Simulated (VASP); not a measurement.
# SbO5 (P-62m) in VASP: single point with PBE

Aim: the single point of SbO5 with PBE.

All numbers are computed with VASP 6.6.1; they aren't measurements. Logs are shortened: lines on timing, memory, paths and dates and some standing lists are left out, and cuts for length are marked.

## 1. The cell of the first run

Symmetry: P-62m, No. 189, hexagonal system. Conventional cell: a = 4.723 Å, b = 4.723 Å, c = 4.444 Å, α = 90.00°, β = 90.00°, γ = 120.00°. Sb (site symmetry -62m) has 12 O at 2.70 to 2.73 Å within 3.6 Å. O (site symmetry m2m) has 10 O at 2.67 to 2.75 Å and 2 Sb at 2.70 Å within 3.5 Å. O (site symmetry -6) has 9 O at 2.73 Å and 3 Sb at 2.73 Å within 3.6 Å.

The cell was generated, and may not be a known phase.

## 2. Single point, PBE

INCAR

```
  PREC = Accurate
  ENCUT = 600
  EDIFF = 1E-6
  ISMEAR = 0
  SIGMA = 0.1
  LREAL = False
  LASPH = True
  NELM = 120
  ALGO = Normal
  ISIF = 2
  LWAVE = False
  LCHARG = False
  GGA = PE
  NBANDS = 26
  GGA_COMPAT = False
```

KPOINTS

```
regular mesh
0
Gamma
  6 6 4
```

POSCAR

```
SbO5
1.0
    4.7228110600      0.0000000000      0.0000000000
   -2.3614055300      4.0900743500      0.0000000000
    0.0000000000      0.0000000000      4.4444753700
Sb O
1 5
Direct
    0.0000000000      0.0000000000      0.0000000000
    0.3265569800      0.0000000000      0.5000000000
    0.6734430200      0.6734430200      0.5000000000
    0.0000000000      0.3265569800      0.5000000000
    0.3333333300      0.6666666700      0.0000000000
    0.6666666700      0.3333333300      0.0000000000
```

Potentials or basis: VASP PAW PBE potentials, release 64 (Sb, O).

Run with:

```
$ cat potpaw_PBE.64/Sb/POTCAR potpaw_PBE.64/O/POTCAR > POTCAR
$ mpirun -np 1 vasp_std > vasp.out
```

OUTCAR:

```text
PREC = Accurate
   ENCUT = 600
   EDIFF = 1E-6
   ISMEAR = 0
   LREAL = False
   LASPH = True
   NELM = 120
   ISIF = 2
   GGA = PE

 ion  position               nearest neighbor table
   1  0.000  0.000  0.000-   3 2.70   4 2.70   3 2.70   4 2.70   2 2.70   2 2.70   6 2.73   5 2.73
                             5 2.73   6 2.73   6 2.73   5 2.73
   2  0.327  0.000  0.500-   1 2.70   1 2.70
   3  0.673  0.673  0.500-   1 2.70   1 2.70
   4  0.000  0.327  0.500-   1 2.70   1 2.70
   5  0.333  0.667  0.000-   1 2.73   1 2.73   1 2.73
   6  0.667  0.333  0.000-   1 2.73   1 2.73   1 2.73

  LATTYP: Found a hexagonal cell.
 ALAT       =     4.7228110600
 C/A-ratio  =     0.9410656733

  Lattice vectors:

 A1 = (   4.7228110600,   0.0000000000,   0.0000000000)
 A2 = (  -2.3614055300,   4.0900743500,   0.0000000000)
 A3 = (   0.0000000000,   0.0000000000,   4.4444753700)

Analysis of symmetry for initial positions (statically):
=====================================================================
 Subroutine PRICEL returns:
 Original cell was already a primitive cell.

 Routine SETGRP: Setting up the symmetry group for a
 hexagonal supercell.

 Subroutine GETGRP returns: Found 12 space group operations
 (whereof 12 operations were pure point group operations)
 out of a pool of 24 trial point group operations.

The static configuration has the point symmetry D_3h.

Analysis of symmetry for dynamics (positions and initial velocities):
=====================================================================
 Subroutine PRICEL returns:
 Original cell was already a primitive cell.

 Routine SETGRP: Setting up the symmetry group for a
 hexagonal supercell.

 Subroutine GETGRP returns: Found 12 space group operations
 (whereof 12 operations were pure point group operations)
 out of a pool of 24 trial point group operations.

The dynamic configuration has the point symmetry D_3h.

 Subroutine INISYM returns: Found 12 space group operations
 (whereof 12 operations are pure point group operations),
 and found     1 'primitive' translations

----------------------------------------------------------------------------------------

                                     Primitive cell

  volume of cell :      85.8524

  direct lattice vectors                    reciprocal lattice vectors
     4.722811060  0.000000000  0.000000000     0.211738303  0.122247166  0.000000000
    -2.361405530  4.090074350  0.000000000     0.000000000  0.244494333  0.000000000
     0.000000000  0.000000000  4.444475370     0.000000000  0.000000000  0.224998434

  length of vectors
     4.722811060  4.722811055  4.444475370     0.244494333  0.244494333  0.224998434

  position of ions in fractional coordinates (direct lattice)
     0.000000000  0.000000000  0.000000000
     0.326556980  0.000000000  0.500000000
     0.673443020  0.673443020  0.500000000
     1.000000000  0.326556980  0.500000000
     0.333333330  0.666666670  0.000000000
     0.666666670  0.333333330  0.000000000

  ion indices of the primitive-cell ions
   primitive index   ion index
                 1           1
                 2           2
                 3           3
                 4           4
                 5           5
                 6           6

----------------------------------------------------------------------------------------

 KPOINTS: regular mesh

Automatic generation of k-mesh.
 Grid dimensions read from file:
 generate k-points for:    6    6    4

 Generating k-lattice:

  Cartesian coordinates                     Fractional coordinates (reciprocal lattice)
     0.035289717  0.020374528  0.000000000     0.166666667  0.000000000  0.000000000
     0.000000000  0.040749055  0.000000000     0.000000000  0.166666667  0.000000000
     0.000000000  0.000000000  0.056249609     0.000000000  0.000000000  0.250000000

  Length of vectors
     0.040749055  0.040749055  0.056249609

  Shift w.r.t. Gamma in fractional coordinates (k-lattice)
     0.000000000  0.000000000  0.000000000

 Subroutine IBZKPT returns following result:
 ===========================================

 Found     21 irreducible k-points:

 Following reciprocal coordinates:
            Coordinates               Weight
  0.000000  0.000000  0.000000      1.000000
  0.166667  0.000000  0.000000      6.000000
  0.333333  0.000000  0.000000      6.000000
  0.500000  0.000000  0.000000      3.000000
  0.166667  0.166667  0.000000      6.000000
  0.333333  0.166667  0.000000     12.000000
[... 13 lines left out ...]
  0.333333  0.166667  0.500000     12.000000
  0.333333  0.333333  0.500000      2.000000
   k-points           NKPTS =     21   k-points in BZ     NKDIM =     21   number of bands    NBANDS=     26
   number of dos      NEDOS =    301   number of ions     NIONS =      6
   total plane-waves  NPLWV =  57600
   dimension x,y,z NGX =    40 NGY =   40 NGZ =   36
   dimension x,y,z NGXF=    80 NGYF=   80 NGZF=   72
   ions per type =               1   5
   NGX,Y,Z   is equivalent  to a cutoff of  14.08, 14.08, 13.47 a.u.
   NGXF,Y,Z  is equivalent  to a cutoff of  28.16, 28.16, 26.93 a.u.
 SYSTEM =  unknown system
   PREC   = accura    normal or accurate (medium, high low for compatibility)
   ISTART =      0    job   : 0-new  1-cont  2-samecut
   ICHARG =      2    charge: 1-file 2-atom 10-const
   ISPIN  =      1    spin polarized calculation?
   LNONCOLLINEAR =      F non collinear calculations
   LSORBIT =      F    spin-orbit coupling
   LASPH  =      T    aspherical Exc in radial PAW
   ENCUT  =  600.0 eV  44.10 Ry    6.64 a.u.   9.43  9.43  8.88*2*pi/ulx,y,z
   NELM   =    120;   NELMIN=  2; NELMDL= -5     # of ELM steps
   EDIFF  = 0.1E-05   stopping-criterion for ELM
   LREAL  =      F    real-space projection
   EDIFFG = 0.1E-04   stopping-criterion for IOM
   NSW    =      0    number of steps for IOM
   IBRION =     -1    ionic relax: 0-MD 1-quasi-New 2-CG
   NFREE  =      0    steps in history (QN), initial steepest desc. (CG)
   ISIF   =      2    stress and relaxation
   ISYM   =      2    0-nonsym 1-usesym 2-fastsym
   POTIM  = 0.5000    time-step for ionic-motion
   TEBEG  =    0.0;   TEEND  =   0.0 temperature during run
   PSTRESS=    0.0 pullay stress
   NELECT =      35.0000    total number of electrons
   NUPDOWN=      -1.0000    fix difference up-down
   EMIN   =  10.00;   EMAX   =-10.00  energy-range for DOS
   EFERMI =   0.00;   METHOD = LEGACY
   ISMEAR =     0;   SIGMA  =   0.10  broadening in eV -4-tet -1-fermi 0-gaus
   EFERMI_NEDOS =   21; number of points for ismear=-14 and -15
   IALGO  =     38    algorithm
   IMIX   =      4    mixing-type and parameters
     AMIX     =   0.40;   BMIX     =  1.00
     AMIX_MAG =   1.60;   BMIX_MAG =  1.00
  volume/ion in A,a.u.               =      14.31        96.56
  Fermi-wavevector in a.u.,A,eV,Ry     =   1.213892  2.293923 20.048648  1.473534
  Thomas-Fermi vector in A             =   2.349330
   LORBIT       =      0    0 simple, 1 ext, 2 COOP (PROOUT), +10 PAW based schemes
   GGA     = PE    functional components
   LHFCALC =     F    Hartree Fock is set to
   AEXX    =    0.0000 exact exchange contribution
   IVDW    =     0    specifies the selected vdW correction
   LEPSILON=     F    determine dielectric tensor
   LRPA    =     F    only Hartree local field effects (RPA)
 non-spin polarized calculation
 Gauss-broadening in eV      SIGMA  =   0.10
  energy-cutoff  :      600.00
  volume of cell :       85.85
 maximum number of plane-waves:      2886
 NGX is ok and might be reduce to    40
   NGX = 19   NGY = 19   NGZ = 17

 number of electron      34.9999996 magnetization

 Free energy of the ion-electron system (eV)
  ---------------------------------------------------
  ext. energy  EPLUGINS =         0.00000000
  ---------------------------------------------------
  free energy    TOTEN  =       -19.97827601 eV

  energy without entropy =      -19.89700332  energy(sigma->0) =      -19.93763966

 E-fermi :   0.8334     XC(G=0):  -9.8848

 val. band max:        0.8123394430   @ k =   0.5000   0.0000   0.2500
 cond. band min:       0.8364301649   @ k =   0.3333   0.1667   0.2500
 fundamental gap:      0.0240907219
 Fermi energy:         0.8334403574

 k-point     1 :       0.0000    0.0000    0.0000
  band No.  band energies     occupation
      1     -16.3765      2.00000
      2     -14.9427      2.00000
      3     -14.6933      2.00000
      4     -14.6933      2.00000
      5     -14.5886      2.00000
      6      -5.8343      2.00000
[... 18 lines left out ...]
     25      13.0895      0.00000
     26      13.6690      0.00000

 k-point     2 :       0.1667    0.0000    0.0000
  band No.  band energies     occupation
      1     -16.2766      2.00000
      2     -14.9563      2.00000
      3     -14.8304      2.00000
      4     -14.7124      2.00000
      5     -14.5372      2.00000
      6      -6.0276      2.00000
[... 18 lines left out ...]
     25      13.4446      0.00000
     26      13.6903      0.00000

 k-point     3 :       0.3333    0.0000    0.0000
  band No.  band energies     occupation
      1     -15.9990      2.00000
      2     -15.1953      2.00000
      3     -14.9344      2.00000
      4     -14.6869      2.00000
      5     -14.5350      2.00000
      6      -6.3769      2.00000
[... 18 lines left out ...]
     25      13.4970      0.00000
     26      13.7204      0.00000

 k-point     4 :       0.5000    0.0000    0.0000
  band No.  band energies     occupation
      1     -15.6574      2.00000
      2     -15.5468      2.00000
      3     -14.9624      2.00000
      4     -14.6217      2.00000
      5     -14.5816      2.00000
      6      -6.5362      2.00000
[... 18 lines left out ...]
     25      13.0486      0.00000
     26      13.7304      0.00000

 k-point     5 :       0.1667    0.1667    0.0000
  band No.  band energies     occupation
      1     -16.0877      2.00000
      2     -15.0225      2.00000
      3     -15.0113      2.00000
      4     -14.6994      2.00000
      5     -14.5203      2.00000
      6      -6.2996      2.00000
[... 18 lines left out ...]
     25      13.7639      0.00000
     26      13.9270      0.00000

 k-point     6 :       0.3333    0.1667    0.0000
  band No.  band energies     occupation
      1     -15.7567      2.00000
      2     -15.3494      2.00000
      3     -15.0867      2.00000
      4     -14.6319      2.00000
      5     -14.5461      2.00000
      6      -6.5546      2.00000
[... 340 lines left out ...]
 k-point    18 :       0.5000    0.0000    0.5000
  band No.  band energies     occupation
      1     -15.3373      2.00000
      2     -15.1958      2.00000
      3     -15.1252      2.00000
      4     -14.8904      2.00000
      5     -14.7956      2.00000
      6      -7.1035      2.00000
[... 18 lines left out ...]
     25      13.1197      0.00000
     26      13.1304      0.00000

 k-point    19 :       0.1667    0.1667    0.5000
  band No.  band energies     occupation
      1     -15.6156      2.00000
      2     -15.3771      2.00000
      3     -14.8275      2.00000
      4     -14.7847      2.00000
      5     -14.7289      2.00000
      6      -6.8303      2.00000
[... 18 lines left out ...]
     25      13.3269      0.00000
     26      13.4528      0.00000

 k-point    20 :       0.3333    0.1667    0.5000
  band No.  band energies     occupation
      1     -15.3787      2.00000
      2     -15.2007      2.00000
      3     -15.0240      2.00000
      4     -14.8844      2.00000
      5     -14.8563      2.00000
      6      -7.1300      2.00000
[... 18 lines left out ...]
     25      13.1144      0.00000
     26      13.1634      0.00000

 k-point    21 :       0.3333    0.3333    0.5000
  band No.  band energies     occupation
      1     -15.2452      2.00000
      2     -15.0384      2.00000
      3     -15.0384      2.00000
      4     -15.0126      2.00000
      5     -15.0126      2.00000
      6      -7.2490      2.00000
[... 18 lines left out ...]
     25      13.0786      0.00000
     26      13.0786      0.00000

------------------------ aborting loop because EDIFF is reached ----------------------------------------

  FORCE on cell =-STRESS in cart. coord.  units (eV):
  Direction    XX          YY          ZZ          XY          YZ          ZX
  --------------------------------------------------------------------------------------
  -------------------------------------------------------------------------------------
  Total      -11.5945325    -11.5945325    -12.4188451      0.0000000     -0.0000000      0.0000000
  in kB     -216.3772245   -216.3772240   -231.7605499      0.0000000     -0.0000000      0.0000000
  external PRESSURE =    -221.5049995 kB  Pullay stress =       0.0000000 kB

 VOLUME and BASIS-vectors are now :
 -----------------------------------------------------------------------------
  energy-cutoff  :      600.00
  volume of cell :       85.85
      direct lattice vectors                 reciprocal lattice vectors
     4.722811060  0.000000000  0.000000000     0.211738303  0.122247166  0.000000000
    -2.361405530  4.090074350  0.000000000     0.000000000  0.244494333  0.000000000
     0.000000000  0.000000000  4.444475370     0.000000000  0.000000000  0.224998434

 POSITION                                       TOTAL-FORCE (eV/Angst)
 -----------------------------------------------------------------------------------
      0.00000      0.00000      0.00000        -0.000000     -0.000000     -0.000000
      1.54227      0.00000      2.22224        -0.766796     -0.000000     -0.000000
      1.59027      2.75443      2.22224         0.383398      0.664065      0.000000
     -0.77113      1.33564      2.22224         0.383398     -0.664065      0.000000
     -0.00000      2.72672      0.00000        -0.000000     -0.000000     -0.000000
      2.36141      1.36336      0.00000        -0.000000     -0.000000     -0.000000
 -----------------------------------------------------------------------------------
    total drift:                               -0.000000     -0.000000      0.000000

  FREE ENERGIE OF THE ION-ELECTRON SYSTEM (eV)
  ---------------------------------------------------
  free  energy   TOTEN  =       -19.9782760072 eV

  energy  without entropy=      -19.8970033225  energy(sigma->0) =      -19.93763966
```

Wall time 61 s (1 thread of Intel Xeon 8481C, shared host); peak memory 0.25 GiB.

What came out:

* Free energy: -19.9783 eV
* Pressure: -22.2 GPa
* Largest force: 0.767 eV/Å
* Band gap on the k mesh: zero (an odd number of electrons rules out a gap without spin polarisation)

Forces on the atoms (eV/Å):
```
Sb   0.000  0.000  0.000
O   -0.767  0.000  0.000
O    0.383  0.664  0.000
O    0.383 -0.664  0.000
O    0.000  0.000  0.000
O    0.000  0.000  0.000
```

Levels at points of the mesh, in eV from the Fermi level:
| k point | band 14 | band 15 | band 16 | band 17 | band 18 | band 19 | band 20 | band 21 | band 22 | band 23 |
| --- | --- | --- | --- | --- | --- | --- | --- | --- | --- | --- |
| (0.00, 0.00, 0.00) | -0.96 | -0.96 | -0.76 | -0.76 | -0.55 | 0.07 | 0.51 | 0.51 | 4.44 | 4.44 |
| (0.50, 0.00, 0.00) | -1.10 | -0.42 | -0.37 | -0.12 | -0.10 | 0.23 | 0.31 | 0.32 | 3.56 | 4.62 |
| (0.00, 0.00, 0.50) | -1.71 | -1.24 | -0.50 | 0.14 | 0.14 | 0.32 | 0.52 | 0.52 | 4.30 | 4.69 |
| (0.50, 0.00, 0.50) | -0.42 | -0.37 | -0.21 | -0.08 | -0.05 | 0.07 | 0.07 | 0.11 | 4.12 | 4.16 |

Caveat: the cell stands under tension; spin-orbit coupling is left out, which moves the levels of the heavy elements; an odd number of electrons without spin polarisation forces a metal; a magnetic or distorted state may lie lower.

The gap in the log of VASP goes by the Fermi energy; the results here count the filled bands.